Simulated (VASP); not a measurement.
Write the native input for VASP 6.6.1 that does the following.

```yaml
Task: single point
Functional: PBE
Potentials_or_basis: VASP PAW PBE potentials, release 64 (Mg, F)
Cutoff: 520 eV
k_mesh: 11 × 11 × 11
Occupations: fermi-dirac, width 0.08 eV
Spin: no spin polarisation
Dipole_correction: no
k_mesh_for_the_DOS: 17 × 17 × 17
Occupations_for_the_DOS: tetrahedron
Further_INCAR_settings: ALGO = Normal; EDIFF = 1e-06; NBANDS = 15
```

The system is MgF2 (fluorite type).

```
Mg F
1.0
     0.00000    2.49941    2.49941
     2.49941    0.00000    2.49941
     2.49941    2.49941    0.00000
Mg F
1 2
Cartesian
  0.0000 0.0000 0.0000
  1.2497 1.2497 1.2497
  3.7491 3.7491 3.7491
```

These files were run (other wordings do the same):

POSCAR

```
MgF2
1.0
    0.0000000000      2.4994111199      2.4994111199
    2.4994111199      0.0000000000      2.4994111199
    2.4994111199      2.4994111199      0.0000000000
Mg F
1 2
Direct
    0.0000000000      0.0000000000      0.0000000000
    0.2500000000      0.2500000000      0.2500000000
    0.7500000000      0.7500000000      0.7500000000
```

INCAR.step1

```
PREC = Accurate
ENCUT = 520
EDIFF = 1E-6
ISMEAR = -1
SIGMA = 0.08
LREAL = F
LASPH = T
NELM = 120
ALGO = Normal
ISIF = 2
LWAVE = F
LCHARG = T
GGA = PE
NBANDS = 15
GGA_COMPAT = F
NEDOS = 2001
LORBIT = 11
```

KPOINTS.step1

```
regular mesh
0
Gamma
  11 11 11
```

INCAR.step2

```
PREC = Accurate
ENCUT = 520
EDIFF = 1E-6
ISMEAR = -5
SIGMA = 0.08
LREAL = F
LASPH = T
NELM = 120
ALGO = Normal
ISIF = 2
LWAVE = F
LCHARG = F
GGA = PE
LORBIT = 10
NBANDS = 15
NEDOS = 1001
ICHARG = 11
GGA_COMPAT = F
```

KPOINTS.step2

```
regular mesh
0
Gamma
  17 17 17
```

Potentials or basis: VASP PAW PBE potentials, release 64 (Mg, F).

Run with:

```console
$ cat potpaw_PBE.64/Mg/POTCAR potpaw_PBE.64/F/POTCAR > POTCAR
$ cp INCAR.step1 INCAR
$ cp KPOINTS.step1 KPOINTS
$ mpirun -np 1 vasp_std > vasp.out
$ cp INCAR.step2 INCAR
$ cp KPOINTS.step2 KPOINTS
$ mpirun -np 1 vasp_std > vasp.out
```

Results of the run:

```yaml
Valence_electrons_inside_the_program's_atomic_spheres: Mg 0.26; F 6.15
```

It took 99 s on 1 thread of Intel Xeon 8259CL, on a shared host, peak memory 0.2 GiB.
